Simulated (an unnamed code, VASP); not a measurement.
Two plane-wave programs on GaAs

```
Ga As
1.0
     0.00000    2.87509    2.87509
     2.87509    0.00000    2.87509
     2.87509    2.87509    0.00000
Ga As
1 1
Direct
  0.01417 0.98157 0.99576
  0.24264 0.26766 0.24043
```

Alike in both runs: task single point; functional PBE; k mesh 2 × 2 × 2; occupations gaussian, width 0.1 eV; no spin polarisation.

```csv
,VASP,unnamed code
version,VASP 6.6.1,unnamed code
potentials or method,"VASP PAW PBE potentials, release 64 (Ga_d, As)","scalar-relativistic, plane waves, PAW (harder set)"
plane-wave cutoff (eV),500,1020
valence electrons in the cell,18,36
```

The unnamed code gave:

```
gap on the k mesh at the Fermi level (eV)                     : 0.08
least direct gap on the mesh (eV)                             : 0.08
pressure (GPa)                                                : 11.0
traceless stress, the component that is largest in VASP (GPa) : -3.10
rms of the force components (eV/Å)                            : 0.563
```

Q: Estimate VASP's values.

A: gap on the k mesh at the Fermi level (eV): 0.08; least direct gap on the mesh (eV): 0.08; pressure (GPa): 11.2; traceless stress, the component that is largest in VASP (GPa): -3.15; rms of the force components (eV/Å): 0.569.

Atom by atom the forces differ by 0.006 eV/Å (rms over components). VASP's potentials hold 18 valence electrons a cell and the unnamed code's 36, so a difference there can come from the potentials and not from the codes.

The k mesh is coarse, so the values compare programs but aren't converged.

Time and hardware:

|  | VASP | unnamed code |
| --- | --- | --- |
| wall time | not given | 4.8 s |
| run on | 1 core | 1 thread |
| processor | Intel Xeon 6975P-C (Granite Rapids) | not recorded |
| launch command | `mpirun -np 1 vasp_std > vasp.out` | `dft run input.yaml --threads 1 --pin off --max-ram 1331MiB --backend cpu --events-out ev --progress --plain --runs-dir out` |

Each time is that of a single run on a shared host, so it is rough. A run may also have computed things that aren't shown. The unnamed code was a development build. These times show the scale of the cost.
